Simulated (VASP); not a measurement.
A run of VASP 6.6.1 is set up as follows.

The input INCAR:

```
SYSTEM = MnH2O2
ALGO = Normal
EDIFF = 1E-6
ENCUT = 520
GGA = CA
ISIF = 2
ISMEAR = -1
ISPIN = 2
LASPH = .TRUE.
LCHARG = .FALSE.
LDAU = .TRUE.
LDAUJ = 0.9 0 0
LDAUL = 2 -1 -1
LDAUPRINT = 1
LDAUTYPE = 1
LDAUU = 4.9 0 0
LMAXMIX = 4
LORBIT = 11
LREAL = .FALSE.
LWAVE = .FALSE.
MAGMOM = 4 0 0 0 0
NBANDS = 26
NELM = 150
PREC = Accurate
SIGMA = 0.05
```

File KPOINTS:

```
k-points
0
G
  9 9 6
  0 0 0
```

The input POSCAR:

```
MnH2O2
1.0
    3.2500000000      0.0000000000      0.0000000000
   -1.6250000000      2.8145825600      0.0000000000
    0.0000000000      0.0000000000      4.4800000000
Mn H O
1 2 2
Direct
    0.0000000000      0.0000000000      0.0000000000
    0.3333333333      0.6666666667      0.4460000000
    0.6666666667      0.3333333333      0.5540000000
    0.3333333333      0.6666666667      0.2260000000
    0.6702195914      0.3404391828      0.7740000000
```

Potentials or basis: VASP PAW LDA potentials, release 64 (Mn_pv, H, O).

Run with:

```sh
$ cat potpaw_LDA.64/Mn_pv/POTCAR potpaw_LDA.64/H/POTCAR potpaw_LDA.64/O/POTCAR > POTCAR
$ mpirun -np 1 vasp_std > vasp.out
```

Task: Estimate the pressure.

Result: 4.0 GPa.

Task: What does it give for the site moments?

Result: Mn +4.58; H +0.01; O +0.07 μB.

Task: Estimate the net moment.

Result: 5.00 μB per cell.

Forces in eV/Å, atoms in the order of the input:
```
Mn   0.000  0.079  0.003
H    0.000 -0.008 -0.045
H    0.000  0.015  0.054
O    0.000  0.013  0.800
O    0.000 -0.099 -0.812
```

Caveat: the cell stands under pressure; a cell with one magnetic atom can't hold antiferromagnetic order, which such compounds often take. The state reached can hang on the start; a lower one may exist.

Cost: the LDA+U single point behind this (5 atoms in its input) needed 2.3 min of wall time on one MPI rank of Intel Xeon 8481C. The host was shared with other jobs, which can slow a run.
